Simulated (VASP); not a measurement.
Wanted: the native input for a VASP 6.6.1 run.

```
Task                   : single point
Functional             : LDA
Potentials or basis    : VASP PAW LDA potentials, release 64 (Li_sv, H, F)
Cutoff                 : 750 eV
k mesh                 : 9 × 9 × 9
Occupations            : gaussian, width 0.05 eV
Spin                   : no spin polarisation
Dipole correction      : no
Further INCAR settings : ALGO = Normal; EDIFF = 1e-06; NBANDS = 17
```

The structure of LiHF2 lies in POSCAR:

```
LiHF2
1.0
    1.4427881604      0.8329941328      4.3296110341
   -1.4427881604      0.8329941328      4.3296110341
    0.0000000000     -1.6659882656      4.3296110341
Li H F
1 1 2
Direct
    0.0038494605      0.0038494605      0.0038494605
    0.5000000000      0.5000000000      0.5000000000
    0.4125119035      0.4125119035      0.4125119035
    0.5874880965      0.5874880965      0.5874880965
```

This cell differs from its parent crystal: all Li atoms moved +0.050 Å, as atom 1 along Cartesian [0 0 1].

These files were run (other wordings do the same):

INCAR

```
PREC = Accurate
ENCUT = 750
EDIFF = 1E-6
ISMEAR = 0
SIGMA = 0.05
LREAL = F
LASPH = T
NELM = 120
ALGO = Normal
ISIF = 2
LWAVE = F
LCHARG = T
LELF = T
LVHAR = T
NBANDS = 17
GGA_COMPAT = F
```

KPOINTS

```
Automatic mesh
0
Gamma
  9 9 9
```

Potentials or basis: VASP PAW LDA potentials, release 64 (Li_sv, H, F).

Command:

```sh
$ cat potpaw_LDA.64/Li_sv/POTCAR potpaw_LDA.64/H/POTCAR potpaw_LDA.64/F/POTCAR > POTCAR
$ mpirun -np 1 vasp_std > vasp.out
```

Results of the run:

```yaml
Pressure: -0.2 GPa
Largest_force: 0.232 eV/Å
Band_gap_on_the_k_mesh: 8.18 eV (least direct gap 8.35 eV)
```

Caveat: the cell differs from its parent crystal (all Li atoms moved +0.050 Å, as atom 1 along Cartesian [0 0 1]).

It took 95 s on 1 thread of Intel(R) Xeon(R) Processor (Emerald Rapids) (shared host), peak memory 0.24 GiB.
